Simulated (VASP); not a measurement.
Write the native input for VASP 6.6.1 that does the following.

```
Task                               : single point
Functional                         : HSE06
Potentials or basis                : VASP PAW PBE potentials, release 64 (Tl_d, Br)
Cutoff                             : 400 eV
k mesh                             : 4 × 4 × 4
Occupations                        : gaussian, width 0.01 eV
Spin                               : non-collinear spin, zero start, spin-orbit coupling
Starting moments                   : [[0.0, 0.0, 0.0], [0.0, 0.0, 0.0]] μB
Dipole correction                  : no
Grid for exact exchange (PRECFOCK) : Normal
Further INCAR settings             : ALGO = Normal; EDIFF = 1e-06; NBANDS = 32
Share of exact exchange            : 0.25
Screening parameter                : 0.2079 1/Å
```

Crystal: TlBr.

```
Tl Br
1.0
     3.94619    0.00000    0.00000
     0.00000    3.94619    0.00000
     0.00000    0.00000    3.94619
Tl Br
1 1
Direct
  0.00000 0.00000 0.00000
  0.50000 0.50000 0.50000
```

One way to write it, as run:

POSCAR

```
TlBr
1.0
    3.9461936984      0.0000000000      0.0000000000
    0.0000000000      3.9461936984      0.0000000000
    0.0000000000      0.0000000000      3.9461936984
Tl Br
1 1
Direct
    0.0000000000      0.0000000000      0.0000000000
    0.5000000000      0.5000000000      0.5000000000
```

INCAR.step1

```
SYSTEM = TlBr
PREC = Accurate ; ENCUT = 400
EDIFF = 1E-5 ; ISMEAR = 0
SIGMA = 0.01 ; LREAL = .FALSE.
LASPH = .TRUE. ; NELM = 200
ALGO = Normal ; ISIF = 2
LWAVE = .TRUE. ; MAGMOM = 0 0 0 0 0 0
LORBIT = 11 ; LSORBIT = .TRUE.
GGA_COMPAT = .FALSE. ; LORBMOM = .TRUE.
NBANDS = 32 ; GGA = PE
```

INCAR.step2

```
SYSTEM = TlBr
PREC = Accurate ; ENCUT = 400
EDIFF = 1E-6 ; ISMEAR = 0
SIGMA = 0.01 ; LREAL = .FALSE.
LASPH = .TRUE. ; NELM = 200
ALGO = Normal ; ISIF = 2
LWAVE = .FALSE. ; LCHARG = .TRUE.
MAGMOM = 0 0 0 0 0 0 ; LORBIT = 11
LSORBIT = .TRUE. ; GGA_COMPAT = .FALSE.
LORBMOM = .TRUE. ; GGA = PE
LHFCALC = .TRUE. ; HFSCREEN = 0.2079
PRECFOCK = Normal ; LVHAR = .TRUE.
NBANDS = 32 ; ISTART = 1
```

KPOINTS

```
regular mesh
0
G
  4 4 4
  0 0 0
```

Potentials or basis: VASP PAW PBE potentials, release 64 (Tl_d, Br).

Run with:

```bash
$ cat potpaw_PBE.64/Tl_d/POTCAR potpaw_PBE.64/Br/POTCAR > POTCAR
$ cp INCAR.step1 INCAR
$ mpirun -np 1 vasp_ncl > vasp.out
$ cp INCAR.step2 INCAR
$ mpirun -np 1 vasp_ncl > vasp.out
```

It gave:

The pressure is 1.5 GPa and the net moment is 0.00 μB per cell. The valence electrons inside the program's atomic spheres are Tl 11.15; Br 4.89.

Caveat: the k points lie up to 0.40 Å⁻¹ apart; the PAW data sets were made with another functional, which shifts forces and pressure a little.

Run time: 18 min on 1 thread of Intel(R) Xeon(R) 6975P-C (Granite Rapids), on a shared host, peak memory 0.36 GiB.
